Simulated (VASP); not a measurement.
## Al: single point with PBE

The system is Al, a slab with vacuum.

```xyz
28
Lattice="8.5913 0.0000 0.0000 0.0000 8.5913 0.0000 0.0000 0.0000 17.0500" Properties=species:S:1:pos:R:3 pbc="T T T"
Al    0.0000    0.0000    1.0000
Al    2.8638    0.0000    1.0000
Al    5.7276    0.0000    1.0000
Al    0.0000    2.8638    1.0000
Al    2.8638    2.8638    1.0000
Al    5.7276    2.8638    1.0000
Al    0.0000    5.7276    1.0000
Al    2.8638    5.7276    1.0000
Al    5.7276    5.7276    1.0000
Al    1.4876    1.4318    3.0768
Al    4.3414    1.4326    3.1044
Al    7.2028    1.4326    3.2069
Al    1.4635    4.3085    3.0254
Al    4.3203    4.2881    3.0687
Al    7.1606    4.3083    3.0712
Al    1.4625    7.1481    3.0264
Al    4.3201    7.1668    3.0685
Al    7.1610    7.1486    3.0718
Al    0.1861   -0.1700    5.1293
Al    2.9413   -0.0034    5.1588
Al    5.7393   -0.0680    5.2667
Al    0.1860    3.0354    5.1254
Al    2.9413    2.8680    5.1592
Al    5.7400    2.9326    5.2677
Al   -0.0057    5.7285    5.1238
Al    2.8610    5.7271    5.0912
Al    5.7179    5.7278    5.1606
Al    7.5529    1.4350    6.8505
```

```json
{
  "Program": "VASP 6.6.1",
  "Task": "single point",
  "Functional": "PBE",
  "Potentials or basis": "VASP PAW PBE potentials, release 64 (Al)",
  "Cutoff": "520 eV",
  "k mesh": "2 × 2 × 1",
  "Occupations": "gaussian, width 0.1 eV",
  "Spin": "no spin polarisation",
  "Dipole correction": "no",
  "Further INCAR settings": "LREAL = Auto; ALGO = Normal; EDIFF = 1e-06; NBANDS = 62"
}
```

```json
{
 "Largest force": "0.599 eV/Å",
 "Band gap on the k mesh": "zero (bands 42 and 43 overlap by 0.15 eV)"
}
```

Forces in eV/Å, atoms in the order of the input:
```
Al  -0.060  0.079 -0.026
Al   0.055  0.002  0.053
Al   0.052  0.055 -0.046
Al  -0.061 -0.080 -0.024
Al   0.051 -0.007  0.051
Al   0.058 -0.060 -0.049
Al   0.010  0.000  0.078
Al   0.034  0.004  0.101
Al   0.047  0.004  0.057
Al   0.014  0.003  0.000
Al   0.012  0.001 -0.019
Al   0.032  0.001  0.091
Al   0.005  0.000 -0.017
Al   0.018  0.002 -0.014
Al   0.013 -0.005  0.006
Al   0.008 -0.004 -0.013
Al   0.010 -0.004 -0.015
Al   0.012  0.000  0.007
Al   0.097 -0.009  0.037
Al   0.053 -0.002 -0.005
Al  -0.039 -0.061  0.013
Al   0.096  0.016  0.041
Al   0.056 -0.003 -0.001
Al  -0.045  0.065  0.007
Al  -0.002 -0.002  0.007
Al  -0.009  0.004 -0.041
Al   0.006  0.004  0.008
Al  -0.525 -0.001 -0.288
```

Levels at points of the mesh, in eV from the Fermi level:
| k point | band 38 | band 39 | band 40 | band 41 | band 42 | band 43 | band 44 | band 45 | band 46 | band 47 |
| --- | --- | --- | --- | --- | --- | --- | --- | --- | --- | --- |
| (0.00, 0.00, 0.00) | -0.71 | -0.69 | -0.43 | -0.38 | 0.01 | 0.02 | 0.11 | 0.23 | 0.26 | 0.28 |
| (0.50, 0.00, 0.00) | -0.65 | -0.58 | -0.17 | -0.12 | -0.01 | 0.13 | 0.29 | 0.41 | 0.50 | 0.77 |
| (0.00, 0.50, 0.00) | -0.67 | -0.50 | -0.15 | -0.14 | -0.04 | 0.13 | 0.26 | 0.42 | 0.49 | 0.75 |
| (0.50, 0.50, 0.00) | -0.52 | -0.47 | -0.44 | -0.18 | -0.14 | -0.13 | 0.28 | 0.31 | 0.32 | 0.36 |

Run time: 21 min on 1 thread of Intel Xeon 8259CL, with other jobs on the host, peak memory 1 GiB.

Caveat: the k points lie up to 0.37 Å⁻¹ apart; there is no dipole correction, which matters where the two faces differ.
